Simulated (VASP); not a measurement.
Input of a VASP 6.6.1 run:

POSCAR

```
RuBr2
1.0
    3.7782274125      0.0000000000      0.0000000000
   -1.8891137062      3.2720409205      0.0000000000
    0.0000000000      0.0000000000     30.2001116944
Ru Br
1 2
Direct
    0.0000000000      0.0000000000      0.2980121428
    0.3333333333      0.6666666667      0.3414446077
    0.6666666667      0.3333333333      0.2545796780
```

File INCAR.step1:

```
SYSTEM = RuBr2
  ALGO = Normal
  DIPOL = 0.5 0.5 0.298
  EDIFF = 1E-5
  EDIFFG = -0.005
  ENCUT = 550
  GGA = PE
  GGA_COMPAT = .False.
  IBRION = 2
  IDIPOL = 3
  ISIF = 3
  ISMEAR = -1
  LASPH = .True.
  LATTICE_CONSTRAINTS = .TRUE. .TRUE. .FALSE.
  LCHARG = .False.
  LDIPOL = .True.
  LREAL = .False.
  LWAVE = .True.
  NELM = 120
  NELMDL = -8
  NELMIN = 4
  NSW = 100
  PREC = Accurate
  SIGMA = 0.02
```

INCAR.step2

```
SYSTEM = RuBr2
  ALGO = Normal
  DIPOL = 0.5 0.5 0.298
  EDIFF = 1E-7
  EDIFFG = -0.005
  ENCUT = 550
  GGA_COMPAT = .False.
  IBRION = 2
  IDIPOL = 3
  ISIF = 3
  ISMEAR = -1
  ISTART = 1
  LASPH = .True.
  LATTICE_CONSTRAINTS = .TRUE. .TRUE. .FALSE.
  LCHARG = .False.
  LDIPOL = .True.
  LMIXTAU = .True.
  LREAL = .False.
  LWAVE = .False.
  METAGGA = R2SCAN
  NELM = 120
  NELMIN = 4
  NSW = 80
  PREC = Accurate
  SIGMA = 0.02
```

The input KPOINTS:

```
k-points
0
Gamma
  12 12 1
  0 0 0
```

Potentials or basis: VASP PAW PBE potentials, release 64 (Ru_pv, Br).

Run with:

```bash
$ cat potpaw_PBE.64/Ru_pv/POTCAR potpaw_PBE.64/Br/POTCAR > POTCAR
$ cp INCAR.step1 INCAR
$ mpirun -np 1 vasp_std > vasp.out
$ cp INCAR.step2 INCAR
$ mpirun -np 1 vasp_std > vasp.out
```

Task: Predict the band gap on the k mesh.

Result: 1.55 eV.

Task: What does it give for the space group after relaxing (to 0.1 Å)?

Result: P-3m1 (No. 164).

Task: What does it give for the relaxed cell?

Result: a = 3.745 Å, b = 3.745 Å, c = 30.200 Å, α = 90.00°, β = 90.00°, γ = 120.00°.

The path:
| step | energy change (eV) | largest force (eV/Å) | pressure (GPa) | volume (Å³) |
| --- | --- | --- | --- | --- |
| 1 | 0.0000 | 0.1325 | -0.05 | 373.35 |
| 2 | -0.0033 | 0.1599 | 0.07 | 369.49 |
| 3 | -0.0036 | 0.1720 | 0.12 | 367.95 |
| 4 | -0.0059 | 0.0953 | 0.07 | 367.45 |
| 5 | -0.0069 | 0.0008 | 0.00 | 366.82 |

Caveat: the relaxation moved the vacuum too, so the length across it says nothing of the material; the PAW data sets were made with another functional, which shifts forces and pressure a little.

Cost: the r2SCAN cell relaxation behind this (3 atoms in its input) needed 1.7 h (wall time) on one MPI rank of Intel Xeon Platinum 8488C (Sapphire Rapids). The host was shared, so the time is rough.
